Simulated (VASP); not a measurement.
# TiC: single point with LDA

Crystal: TiC.

```
Ti C
1.0
     0.00000    2.15930    2.14490
     2.15930    0.00000    2.14490
     2.15930    2.15930    0.00000
Ti C
1 1
Direct
  0.00000 0.00000 0.00000
  0.50000 0.50000 0.50000
```

* Program: VASP 6.6.1
* Task: single point
* Functional: LDA
* Potentials or basis: VASP PAW LDA potentials, release 64 (Ti_sv, C)
* Cutoff: 600 eV
* k mesh: 14 × 14 × 14
* Occupations: fermi-dirac, width 0.05 eV
* Spin: no spin polarisation
* Dipole correction: no
* Further INCAR settings: ALGO = Normal; EDIFF = 1e-06; NBANDS = 15

The pressure is -8.3 GPa and the band gap on the k mesh is zero (bands 8 and 9 overlap by 1.12 eV).

Stress tensor (GPa, compression positive):
```
-9.23  0.00  0.00
 0.00 -9.23  0.00
 0.00  0.00 -6.57
```

Levels at points of the mesh, in eV from the Fermi level:
```csv
k point,band 6,band 7,band 8,band 9,band 10,band 11
"(0.00, 0.00, 0.00)",0.63,0.63,0.68,1.71,1.71,1.73
"(0.50, 0.00, 0.00)",-5.88,-2.94,-2.93,2.93,2.96,4.17
"(0.50, 0.50, 0.00)",-3.32,-1.71,-0.01,-0.01,2.79,3.56
"(0.50, 0.00, 0.50)",-3.39,-1.70,0.03,0.04,2.79,3.54
```

Wall time 39 s on 1 thread of Intel Xeon 8481C, on a shared host, peak memory 0.2 GiB.

Caveat: the cell stands under tension.
